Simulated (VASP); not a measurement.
The system is C3ClH3, in a box.

```
C Cl H
1.0
    14.54383    0.00000    0.00000
     0.00000   15.04383    0.00000
     0.00000    0.00000   15.54383
C Cl H
3 1 3
Direct
  0.57699 0.41935 0.53186
  0.52210 0.47548 0.51034
  0.45562 0.54169 0.48495
  0.50968 0.64510 0.45223
  0.62569 0.36977 0.55082
  0.40923 0.55855 0.53811
  0.41465 0.51934 0.42983
```

Base run:

* Program: VASP 6.6.1
* Functional: RPBE
* Potentials or basis: VASP PAW PBE potentials, release 64 (C, Cl, H)
* Cutoff: 520 eV
* k mesh: 1 × 1 × 1
* Occupations: gaussian, width 0.005 eV
* Spin: no spin polarisation

Its results: gap between the frontier levels 5.22 eV; largest force 0.476 eV/Å.

Q: The run is repeated on the same cell with these changes: functional from RPBE to LDA; potentials or basis from VASP PAW PBE potentials, release 64 (C, Cl, H) to VASP PAW LDA potentials, release 64 (C, Cl, H). What comes out?

A: Gap between the frontier levels 5.12 eV; largest force 0.687 eV/Å.

Caveats: the PAW data sets were made with another functional, which shifts forces and pressure a little (at least some runs).

Wall-clock times with 7 atoms in the input: LDA single point, 3.9 min on one MPI rank of Intel Xeon 8481C; RPBE single point, 5.5 min on one MPI rank of Intel Xeon Platinum 8375C (Ice Lake). Launch command: `mpirun -np 1 vasp_gam > vasp.out`. This isn't a like-for-like benchmark. The hosts were shared with other jobs, which can slow a run.
